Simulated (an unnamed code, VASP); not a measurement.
## Nb in VASP and in the unnamed code

```
Nb
1.0
     2.16040    0.00000    0.00000
     0.00000    2.16040    0.00000
     0.00000    0.00000    2.16040
Nb
1
Direct
  0.00000 0.00000 0.00000
```

Change from the starting cell: volume scaled by 0.5, norm-conserving files.

Alike in both runs: task single point; functional PBE; k mesh 16 × 16 × 16; occupations fermi-dirac, width 0.1 eV; no spin polarisation.

|  | VASP | unnamed code |
| --- | --- | --- |
| version | VASP 6.6.1 | unnamed code |
| potentials or method | VASP PAW PBE potentials, release 64 (Nb_sv) | scalar-relativistic |
| plane-wave cutoff (eV) | 500 | 1116 |
| valence electrons in the cell | 13 | 13 |

The unnamed code gave:

- pressure (GPa): 352.5

Question: Estimate VASP's values.

Answer: Pressure (GPa): 353.4.

Both programs put the cell under a high pressure, so it lies far from rest at this level. With one functional, cell and mesh, what is left measures potentials, basis and numerics.

Noted on VASP's run: the cell as given lies far from equilibrium.

Time and hardware:

|  | VASP | unnamed code |
| --- | --- | --- |
| wall time | not given | 3.7 s |
| run on | 1 core | 1 thread |
| processor | Intel Xeon 8259CL | Arm Neoverse V1 |
| launch command | `mpirun -np 1 vasp_std > vasp.out` | `dft run input.yaml --threads 1 --pin off --max-ram 2048MiB --backend cpu --events-out ev --progress --plain --runs-dir out` |

Each time is that of a single run on a shared host, so it is rough. A run may also have computed things that aren't shown. The unnamed code was a development build. These times show the scale of the cost.
